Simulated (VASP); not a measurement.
# WS2 in VASP: a series of runs

The runs below take WS2 through relaxation of cell and atoms, single point, with PBEsol+D3(BJ), PBEsol+D4, PBE.

Everything below comes from runs of VASP 6.6.1. Logs are shortened: lines on timing, memory, paths and dates and some standing lists are left out, and cuts for length are marked.

## Step 1: The cell of the first run

The cell holds a slab with vacuum, 9 atoms: a = 3.183 Å, b = 3.183 Å, c = 28.532 Å, α = 90.00°, β = 90.00°, γ = 120.00°.

## Step 2: Relaxation of cell and atoms, PBEsol+D3(BJ)

The input, INCAR:

```
ALGO = Normal
EDIFF = 1E-6
EDIFFG = -0.01
ENCUT = 600
GGA = PS
IBRION = 2
ISIF = 3
ISMEAR = -1
IVDW = 12
LASPH = T
LCHARG = F
LREAL = F
LWAVE = F
NELM = 100
NSW = 60
PREC = Accurate
SIGMA = 0.05
```

The input, KPOINTS:

```
k-points
0
Gamma
  10 10 1
```

The input, POSCAR:

```
WS2
1.0
    3.1829541699      0.0000000000      0.0000000000
   -1.5914770850      2.7565191702      0.0000000000
    0.0000000000      0.0000000000     28.5322178600
W S
3 6
Direct
    0.6666666667      0.3333333333      0.4343616800
    0.6666666667      0.3333333333      0.8855337800
    0.0000000000      0.0000000000      0.6592864300
    0.6666666667      0.3333333333      0.6046252100
    0.0000000000      0.0000000000      0.3797102500
    0.0000000000      0.0000000000      0.8308482800
    0.6666666667      0.3333333333      0.7139522100
    0.0000000000      0.0000000000      0.4890304200
    0.0000000000      0.0000000000      0.9401857300
```

Potentials or basis: VASP PAW PBE potentials, release 64 (W_sv, S).

Command:

```sh
> cat potpaw_PBE.64/W_sv/POTCAR potpaw_PBE.64/S/POTCAR > POTCAR
> mpirun -np 1 vasp_std > vasp.out
```

OUTCAR:

```text
EDIFF = 1E-6
   EDIFFG = -0.01
   ENCUT = 600
   GGA = PS
   IBRION = 2
   ISIF = 3
   ISMEAR = -1
   IVDW = 12
   LASPH = T
   LREAL = F
   NELM = 100
   NSW = 60
   PREC = Accurate
 IVDW          = 12

 ion  position               nearest neighbor table
   1  0.667  0.333  0.434-   5 2.41   5 2.41   5 2.41   8 2.41   8 2.41   8 2.41
   2  0.667  0.333  0.886-   9 2.41   9 2.41   9 2.41   6 2.41   6 2.41   6 2.41
   3  0.000  0.000  0.659-   4 2.41   4 2.41   4 2.41   7 2.41   7 2.41   7 2.41
   4  0.667  0.333  0.605-   3 2.41   3 2.41   3 2.41
   5  0.000  0.000  0.380-   1 2.41   1 2.41   1 2.41
   6  0.000  0.000  0.831-   2 2.41   2 2.41   2 2.41
   7  0.667  0.333  0.714-   3 2.41   3 2.41   3 2.41
   8  0.000  0.000  0.489-   1 2.41   1 2.41   1 2.41
   9  0.000  0.000  0.940-   2 2.41   2 2.41   2 2.41

  LATTYP: Found a hexagonal cell.
 ALAT       =     3.1829541699
 C/A-ratio  =     8.9640680754

  Lattice vectors:

 A1 = (   3.1829541699,   0.0000000000,   0.0000000000)
 A2 = (  -1.5914770850,   2.7565191702,   0.0000000000)
 A3 = (   0.0000000000,   0.0000000000,  28.5322178600)

Analysis of symmetry for initial positions (statically):
=====================================================================
 Subroutine PRICEL returns:
 Original cell was already a primitive cell.

 Routine SETGRP: Setting up the symmetry group for a
 hexagonal supercell.

 Subroutine GETGRP returns: Found  6 space group operations
 (whereof  6 operations were pure point group operations)
 out of a pool of 24 trial point group operations.

The static configuration has the point symmetry C_3v.

Analysis of symmetry for dynamics (positions and initial velocities):
=====================================================================
 Subroutine PRICEL returns:
 Original cell was already a primitive cell.

 Routine SETGRP: Setting up the symmetry group for a
 hexagonal supercell.

 Subroutine GETGRP returns: Found  6 space group operations
 (whereof  6 operations were pure point group operations)
 out of a pool of 24 trial point group operations.

The dynamic configuration has the point symmetry C_3v.

 Subroutine INISYM returns: Found  6 space group operations
 (whereof  6 operations are pure point group operations),
 and found     1 'primitive' translations

----------------------------------------------------------------------------------------

                                     Primitive cell

  volume of cell :     250.3381

  direct lattice vectors                    reciprocal lattice vectors
     3.182954170  0.000000000  0.000000000     0.314173547  0.181388182  0.000000000
    -1.591477085  2.756519170  0.000000000     0.000000000  0.362776363  0.000000000
     0.000000000  0.000000000 28.532217860     0.000000000  0.000000000  0.035048099

  length of vectors
     3.182954170  3.182954170 28.532217860     0.362776363  0.362776363  0.035048099

  position of ions in fractional coordinates (direct lattice)
     0.666666667  0.333333333  0.434361680
     0.666666667  0.333333333  0.885533780
     0.000000000  0.000000000  0.659286430
     0.666666667  0.333333333  0.604625210
     0.000000000  0.000000000  0.379710250
     0.000000000  0.000000000  0.830848280
     0.666666667  0.333333333  0.713952210
     0.000000000  0.000000000  0.489030420
     0.000000000  0.000000000  0.940185730

  ion indices of the primitive-cell ions
   primitive index   ion index
                 1           1
                 2           2
                 3           3
                 4           4
                 5           5
                 6           6
                 7           7
                 8           8
                 9           9

----------------------------------------------------------------------------------------

 KPOINTS: k-points

Automatic generation of k-mesh.
 Grid dimensions read from file:
 generate k-points for:   10   10    1

 Generating k-lattice:

  Cartesian coordinates                     Fractional coordinates (reciprocal lattice)
     0.031417355  0.018138818  0.000000000     0.100000000 -0.000000000  0.000000000
     0.000000000  0.036277636  0.000000000     0.000000000  0.100000000  0.000000000
     0.000000000  0.000000000  0.035048099     0.000000000  0.000000000  1.000000000

  Length of vectors
     0.036277636  0.036277636  0.035048099

  Shift w.r.t. Gamma in fractional coordinates (k-lattice)
     0.000000000  0.000000000  0.000000000

 Subroutine IBZKPT returns following result:
 ===========================================

 Found     14 irreducible k-points:

 Following reciprocal coordinates:
            Coordinates               Weight
  0.000000  0.000000  0.000000      1.000000
  0.100000  0.000000  0.000000      6.000000
  0.200000  0.000000  0.000000      6.000000
  0.300000  0.000000  0.000000      6.000000
  0.400000  0.000000  0.000000      6.000000
  0.500000  0.000000  0.000000      3.000000
  0.100000  0.100000  0.000000      6.000000
  0.200000  0.100000  0.000000     12.000000
  0.300000  0.100000  0.000000     12.000000
  0.400000  0.100000  0.000000     12.000000
  0.200000  0.200000  0.000000      6.000000
  0.300000  0.200000  0.000000     12.000000
  0.400000  0.200000  0.000000      6.000000
  0.300000  0.300000  0.000000      6.000000
   k-points           NKPTS =     14   k-points in BZ     NKDIM =     14   number of bands    NBANDS=     46
   number of dos      NEDOS =    301   number of ions     NIONS =      9
   total plane-waves  NPLWV = 188160
   dimension x,y,z NGX =    28 NGY =   28 NGZ =  240
   dimension x,y,z NGXF=    56 NGYF=   56 NGZF=  480
   ions per type =               3   6
   NGX,Y,Z   is equivalent  to a cutoff of  14.62, 14.62, 13.98 a.u.
   NGXF,Y,Z  is equivalent  to a cutoff of  29.25, 29.25, 27.97 a.u.
 SYSTEM =  unknown system
   PREC   = accura    normal or accurate (medium, high low for compatibility)
   ISTART =      0    job   : 0-new  1-cont  2-samecut
   ICHARG =      2    charge: 1-file 2-atom 10-const
   ISPIN  =      1    spin polarized calculation?
   LNONCOLLINEAR =      F non collinear calculations
   LSORBIT =      F    spin-orbit coupling
   LASPH  =      T    aspherical Exc in radial PAW
   ENCUT  =  600.0 eV  44.10 Ry    6.64 a.u.   6.36  6.36 56.99*2*pi/ulx,y,z
   NELM   =    100;   NELMIN=  2; NELMDL= -5     # of ELM steps
   EDIFF  = 0.1E-05   stopping-criterion for ELM
   LREAL  =      F    real-space projection
   EDIFFG = -.1E-01   stopping-criterion for IOM
   NSW    =     60    number of steps for IOM
   IBRION =      2    ionic relax: 0-MD 1-quasi-New 2-CG
   NFREE  =      1    steps in history (QN), initial steepest desc. (CG)
   ISIF   =      3    stress and relaxation
   ISYM   =      2    0-nonsym 1-usesym 2-fastsym
   POTIM  = 0.5000    time-step for ionic-motion
   TEBEG  =    0.0;   TEEND  =   0.0 temperature during run
   PSTRESS=    0.0 pullay stress
   NELECT =      78.0000    total number of electrons
   NUPDOWN=      -1.0000    fix difference up-down
   EMIN   =  10.00;   EMAX   =-10.00  energy-range for DOS
   EFERMI =   0.00;   METHOD = LEGACY
   ISMEAR =    -1;   SIGMA  =   0.05  broadening in eV -4-tet -1-fermi 0-gaus
   EFERMI_NEDOS =   21; number of points for ismear=-14 and -15
   IALGO  =     38    algorithm
   IMIX   =      4    mixing-type and parameters
     AMIX     =   0.40;   BMIX     =  1.00
     AMIX_MAG =   1.60;   BMIX_MAG =  1.00
  volume/ion in A,a.u.               =      27.82       187.71
  Fermi-wavevector in a.u.,A,eV,Ry     =   1.109849  2.097311 16.759190  1.231766
  Thomas-Fermi vector in A             =   2.246394
   LORBIT       =      0    0 simple, 1 ext, 2 COOP (PROOUT), +10 PAW based schemes
   GGA     = PS    functional components
   LHFCALC =     F    Hartree Fock is set to
   AEXX    =    0.0000 exact exchange contribution
   IVDW    =    12    specifies the selected vdW correction
   LEPSILON=     F    determine dielectric tensor
   LRPA    =     F    only Hartree local field effects (RPA)
 conjugate gradient relaxation of ions
 non-spin polarized calculation
  energy-cutoff  :      600.00
  volume of cell :      250.34
 maximum number of plane-waves:      8405
 NGX is ok and might be reduce to    28
   NGX = 13   NGY = 13   NGZ =113

--------------------------------------- Ionic step        1  -------------------------------------------

 number of electron      78.0000002 magnetization

 Free energy of the ion-electron system (eV)
  ---------------------------------------------------
  ext. energy  EPLUGINS =         0.00000000
  ---------------------------------------------------
  free energy    TOTEN  =       -75.76396513 eV

  energy without entropy =      -75.76396506  energy(sigma->0) =      -75.76396510

------------------------ aborting loop because EDIFF is reached ----------------------------------------

 Edisp (eV)   -2.88352

 E8    (eV) :    -1.8894

  FORCE on cell =-STRESS in cart. coord.  units (eV):
  Direction    XX          YY          ZZ          XY          YZ          ZX
  --------------------------------------------------------------------------------------
  -------------------------------------------------------------------------------------
  Total      -6.60571    -6.60571    -3.47885     0.00000     0.00000     0.00000
  in kB     -42.27688   -42.27688   -22.26485     0.00000     0.00000     0.00000
  external pressure =      -35.61 kB  Pullay stress =        0.00 kB
[... 118 lines left out ...]
  FREE ENERGIE OF THE ION-ELECTRON SYSTEM (eV)
  ---------------------------------------------------
  free  energy   TOTEN  =       -78.7511257253 eV

  energy  without entropy=      -78.7511256763  energy(sigma->0) =      -78.75112570

[... ionic steps 4 to 39 ...]

--------------------------------------- Ionic step       40  -------------------------------------------

 number of electron      78.0000000 magnetization

------------------------ aborting loop because EDIFF is reached ----------------------------------------

 Edisp (eV)   -3.23351

 E8    (eV) :    -2.1226
[... 83 lines left out ...]
  energy  without entropy=      -78.9341863547  energy(sigma->0) =      -78.93418766

--------------------------------------- Ionic step       42  -------------------------------------------

 number of electron      78.0000000 magnetization

 Free energy of the ion-electron system (eV)
  ---------------------------------------------------
  ext. energy  EPLUGINS =         0.00000000
  ---------------------------------------------------
  free energy    TOTEN  =       -75.70016305 eV

  energy without entropy =      -75.70016045  energy(sigma->0) =      -75.70016175

 E-fermi :   4.3849     XC(G=0):  -8.1574

 val. band max:        3.9308082165   @ k =   0.0000   0.0000   0.0000
 cond. band min:       4.9443847466   @ k =   0.2000   0.2000   0.0000
 fundamental gap:      1.0135765302
 Fermi energy:         4.3848943376

 k-point     1 :       0.0000    0.0000    0.0000
  band No.  band energies     occupation
      1     -70.6034      2.00000
      2     -70.6001      2.00000
      3     -70.5999      2.00000
      4     -34.9062      2.00000
      5     -34.9023      2.00000
      6     -34.9021      2.00000
[... 715 lines left out ...]
  FREE ENERGIE OF THE ION-ELECTRON SYSTEM (eV)
  ---------------------------------------------------
  free  energy   TOTEN  =       -78.9341883103 eV

  energy  without entropy=      -78.9341857078  energy(sigma->0) =      -78.93418701

 reached required accuracy - stopping structural energy minimisation
```

Wall time 56 min (1 thread of Intel Xeon 6975P-C (Granite Rapids), shared host); peak memory 0.58 GiB.

Results:

* Free energy: -78.9342 eV
* Relaxed cell: a = 3.119 Å, b = 3.119 Å, c = 26.309 Å, α = 90.00°, β = 90.00°, γ = 120.00°
* Space group after relaxing (to 0.1 Å): P-6m2 (No. 187)
* Energy gained by relaxing: 31.9 meV/atom
* Ionic steps: 42
* Largest force after relaxing: 0.009 eV/Å
* Band gap on the k mesh: 1.01 eV (least direct gap 2.27 eV)
* Dispersion energy per atom: -0.359 eV

Forces in eV/Å, atoms in the order of the input:
```
W    0.000  0.000 -0.009
W    0.000  0.000  0.004
W    0.000  0.000  0.004
S    0.000  0.000  0.009
S    0.000  0.000  0.000
S    0.000  0.000  0.007
S    0.000  0.000 -0.003
S    0.000  0.000 -0.009
S    0.000  0.000 -0.002
```

Step by step:
| step | energy change (eV) | largest force (eV/Å) | pressure (GPa) | volume (Å³) |
| --- | --- | --- | --- | --- |
| 1 | 0.0000 | 0.1664 | -3.56 | 250.34 |
| 3 | -0.1036 | 0.5343 | 0.06 | 242.10 |
| 5 | -0.1411 | 0.1803 | -0.24 | 239.70 |
| 7 | -0.1980 | 0.2675 | 0.67 | 232.70 |
| 9 | -0.2377 | 0.5596 | 2.41 | 222.15 |
| 11 | -0.2608 | 0.4284 | 1.91 | 220.65 |
| 13 | -0.2746 | 0.2357 | 1.18 | 218.28 |
| 15 | -0.2839 | 0.0765 | 0.44 | 220.68 |
| 17 | -0.2854 | 0.0868 | 0.01 | 222.09 |
| 19 | -0.2857 | 0.0696 | 0.04 | 222.04 |
| 21 | -0.2863 | 0.0354 | 0.09 | 222.13 |
| 23 | -0.2864 | 0.0122 | -0.03 | 222.31 |
| 25 | -0.2865 | 0.0175 | -0.04 | 222.23 |
| 27 | -0.2866 | 0.0492 | 0.04 | 221.85 |
| 29 | -0.2866 | 0.0399 | 0.01 | 221.93 |
| 31 | -0.2866 | 0.0240 | -0.03 | 221.85 |
| 33 | -0.2867 | 0.0224 | -0.03 | 221.74 |
| 35 | -0.2867 | 0.0091 | 0.05 | 221.54 |
| 37 | -0.2867 | 0.0151 | 0.00 | 221.63 |
| 39 | -0.2867 | 0.0102 | 0.03 | 221.60 |
| 41 | -0.2867 | 0.0132 | -0.02 | 221.64 |
| 42 | -0.2867 | 0.0091 | -0.01 | 221.62 |

Final structure:
```xyz
9
Lattice="3.1188 0.0000 0.0000 -1.5594 2.7010 0.0000 0.0000 0.0000 26.3091" Properties=species:S:1:pos:R:3 pbc="T T T"
W     1.5594    0.9003   11.4706
W     1.5594    0.9003   23.2467
W     0.0000    0.0000   17.3532
S     1.5594    0.9003   15.7815
S     0.0000    0.0000    9.8964
S     0.0000    0.0000   21.6733
S     1.5594    0.9003   18.9251
S     0.0000    0.0000   13.0437
S     0.0000    0.0000   24.8210
```

Caveat: the PAW data sets were made with another functional, which shifts forces and pressure a little; spin-orbit coupling is left out, which moves the levels of the heavy elements.

## Step 3: Single point, PBEsol+D4

This run uses another cell than the first one.

The input, INCAR:

```
SYSTEM = WS2
  ALGO = Normal
  EDIFF = 1E-6
  ENCUT = 520
  GGA = PS
  ISIF = 2
  ISMEAR = -1
  IVDW = 13
  LASPH = .TRUE.
  LCHARG = .FALSE.
  LREAL = .FALSE.
  LWAVE = .FALSE.
  NBANDS = 49
  NELM = 100
  PREC = Accurate
  SIGMA = 0.05
```

The input, KPOINTS:

```
k-points
0
G
  10 10 1
  0 0 0
```

The input, POSCAR:

```
WS2
1.0
    3.1282130183      0.0000000000      0.0000000000
   -1.5641065092      2.7091119423      0.0000000000
    0.0000000000      0.0000000000     26.9836907541
W S
3 6
Direct
    0.6666666667      0.3333333333      0.4373386659
    0.6666666667      0.3333333333      0.8821348231
    0.0000000000      0.0000000000      0.6597045654
    0.6666666667      0.3333333333      0.6015058474
    0.0000000000      0.0000000000      0.3791289556
    0.0000000000      0.0000000000      0.8239123641
    0.6666666667      0.3333333333      0.7179033407
    0.0000000000      0.0000000000      0.4955603001
    0.0000000000      0.0000000000      0.9403451278
```

Potentials or basis: VASP PAW PBE potentials, release 64 (W_sv, S).

Command:

```sh
> cat potpaw_PBE.64/W_sv/POTCAR potpaw_PBE.64/S/POTCAR > POTCAR
> mpirun -np 1 vasp_std > vasp.out
```

OUTCAR:

```text
SYSTEM = WS2
   EDIFF = 1E-6
   ENCUT = 520
   GGA = PS
   ISIF = 2
   ISMEAR = -1
   IVDW = 13
   LASPH = .TRUE.
   LREAL = .FALSE.
   NELM = 100
   PREC = Accurate

 ion  position               nearest neighbor table
   1  0.667  0.333  0.437-   5 2.39   5 2.39   5 2.39   8 2.39   8 2.39   8 2.39
   2  0.667  0.333  0.882-   9 2.39   9 2.39   9 2.39   6 2.39   6 2.39   6 2.39
   3  0.000  0.000  0.660-   4 2.39   4 2.39   4 2.39   7 2.39   7 2.39   7 2.39
   4  0.667  0.333  0.602-   3 2.39   3 2.39   3 2.39
   5  0.000  0.000  0.379-   1 2.39   1 2.39   1 2.39
   6  0.000  0.000  0.824-   2 2.39   2 2.39   2 2.39
[... 936 lines left out ...]
  Total       0.11558     0.11558     0.12144    -0.00000    -0.00000    -0.00000
  in kB       0.80980     0.80980     0.85085    -0.00000    -0.00000    -0.00000
  external pressure =        0.82 kB  Pullay stress =        0.00 kB

 VOLUME and BASIS-vectors are now :
 -----------------------------------------------------------------------------
  energy-cutoff  :      520.00
  volume of cell :      228.68
      direct lattice vectors                 reciprocal lattice vectors
     3.128213018  0.000000000  0.000000000     0.319671325  0.184562325  0.000000000
    -1.564106509  2.709111942  0.000000000     0.000000000  0.369124651  0.000000000
     0.000000000  0.000000000 26.983690754     0.000000000  0.000000000  0.037059423

 POSITION                                       TOTAL-FORCE (eV/Angst)
 -----------------------------------------------------------------------------------
      1.56411      0.90304     11.80101        -0.000000      0.000000     -0.002309
      1.56411      0.90304     23.80325         0.000000     -0.000000      0.001841
      0.00000      0.00000     17.80126         0.000000      0.000000      0.000340
      1.56411      0.90304     16.23085         0.000000      0.000000     -0.017791
      0.00000      0.00000     10.23030         0.000000      0.000000     -0.022159
      0.00000      0.00000     22.23220        -0.000000      0.000000     -0.017166
      1.56411      0.90304     19.37168        -0.000000     -0.000000      0.018546
      0.00000      0.00000     13.37205        -0.000000     -0.000000      0.016835
      0.00000      0.00000     25.37398        -0.000000      0.000000      0.021863
 -----------------------------------------------------------------------------------
    total drift:                               -0.000001      0.000000     -0.000167

  FREE ENERGIE OF THE ION-ELECTRON SYSTEM (eV)
  ---------------------------------------------------
  free  energy   TOTEN  =       -77.8826511071 eV

  energy  without entropy=      -77.8826501756  energy(sigma->0) =      -77.88265064
```

OSZICAR:

```text
N       E                     dE             d eps       ncg     rms          rms(c)
DAV:   1     0.804009213928E+03    0.80401E+03   -0.42046E+04  1548   0.150E+03
DAV:   2    -0.233455175551E+02   -0.82735E+03   -0.80202E+03  1653   0.409E+02
[... 15 lines left out ...]
DAV:  18    -0.757524071904E+02   -0.28416E-04   -0.41181E-07  1136   0.286E-03    0.470E-03
DAV:  19    -0.757524577545E+02   -0.50564E-04   -0.16777E-06  1264   0.538E-03    0.335E-03
DAV:  20    -0.757524626709E+02   -0.49164E-05   -0.15889E-07  1040   0.196E-03    0.240E-03
DAV:  21    -0.757524657101E+02   -0.30392E-05   -0.70178E-08   968   0.112E-03    0.970E-04
DAV:  22    -0.757524703722E+02   -0.46620E-05   -0.13079E-07  1072   0.889E-04    0.433E-04
DAV:  23    -0.757524705895E+02   -0.21733E-06   -0.12263E-08   872   0.362E-04
   1 F= -.77882651E+02 E0= -.77882651E+02  d E =-.931513E-06
```

stdout:

```text
POSCAR found type information on POSCAR W S
 POSCAR found :  2 types and       9 ions
 scaLAPACK will be used
 -----------------------------------------------------------------------------
|                                                                             |
|                                                                             |
|     You enforced a specific xc type in the INCAR file but a different       |
|     I HOPE YOU KNOW WHAT YOU ARE DOING!                                     |
|                                                                             |
 -----------------------------------------------------------------------------

 LDA part: xc-table for (Slater+PW92), standard interpolation
 POSCAR, INCAR and KPOINTS ok, starting setup
 FFT: planning ... GRIDC
 FFT: planning ... GRID_SOFT
 FFT: planning ... GRID
 WAVECAR not read
 entering main loop
```

Wall time 2.9 min (1 thread of Intel Xeon Platinum 8375C at 2.90GHz (Ice Lake), shared host); peak memory 0.39 GiB.

What came out:

```
Free energy                : -77.8827 eV
Largest force              : 0.022 eV/Å
Band gap on the k mesh     : 1.13 eV (least direct gap 2.26 eV)
Dispersion energy per atom : -0.237 eV
```

Forces on the atoms (eV/Å):
```
W    0.000  0.000 -0.002
W    0.000  0.000  0.002
W    0.000  0.000  0.000
S    0.000  0.000 -0.018
S    0.000  0.000 -0.022
S    0.000  0.000 -0.017
S    0.000  0.000  0.019
S    0.000  0.000  0.017
S    0.000  0.000  0.022
```

Caveat: the PAW data sets were made with another functional, which shifts forces and pressure a little; spin-orbit coupling is left out, which moves the levels of the heavy elements.

[end of part 1 of 2]
